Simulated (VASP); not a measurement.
A run of VASP 6.6.1 is set up as follows.

INCAR

```
SYSTEM = Al3Ru2
  PREC = Accurate
  ENCUT = 600
  EDIFF = 1E-6
  ISMEAR = 0
  SIGMA = 0.1
  LREAL = .FALSE.
  LASPH = .TRUE.
  NELM = 60
  ALGO = Normal
  ISIF = 3
  LWAVE = .FALSE.
  LCHARG = .FALSE.
  GGA = PE
  IBRION = 2
  NSW = 90
  EDIFFG = -0.04
```

Contents of KPOINTS:

```
Automatic mesh
0
G
  6 6 6
  0 0 0
```

File POSCAR:

```
Al3Ru2
1.0
    1.6195531491      0.9350494466      7.5074503737
   -1.6195531491      0.9350494466      7.5074503737
    0.0000000000     -1.8700988932      7.5074503737
Al Ru
3 2
Direct
    0.0000000000      0.0000000000      0.0000000000
    0.2095000000      0.2095000000      0.2095000000
    0.7905000000      0.7905000000      0.7905000000
    0.4000000000      0.4000000000      0.4000000000
    0.6000000000      0.6000000000      0.6000000000
```

Potentials or basis: VASP PAW PBE potentials, release 64 (Al, Ru_pv).

Command:

```console
$ cat potpaw_PBE.64/Al/POTCAR potpaw_PBE.64/Ru_pv/POTCAR > POTCAR
$ mpirun -np 1 vasp_std > vasp.out
```

Task: Predict the space group after relaxing (to 0.1 Å).

Result: R-3m (No. 166).

Task: What does it give for the relaxed cell?

Result: a = 10.362 Å, b = 10.362 Å, c = 10.362 Å, α = 15.91°, β = 15.91°, γ = 15.91°.

Task: What does it give for the band gap on the k mesh?

Result: Zero (an odd number of electrons rules out a gap without spin polarisation).

Task: Predict the relaxed volume.

Result: 14.58 Å³/atom.

Stress tensor (GPa, compression positive):
```
-0.07  0.00  0.00
 0.00 -0.07  0.00
 0.00  0.00  0.27
```

Caveat: the k points lie up to 0.42 Å⁻¹ apart in the final cell, too coarse for converged energies and pressures of a metal; a cell axis changed by over 15 % at a fixed basis, so the end point is rough.

Timing: the PBE cell relaxation behind this (5 atoms in its input) took 37 min of wall time on one MPI rank of Intel Xeon Platinum 8488C (Sapphire Rapids). The host was shared with other jobs.
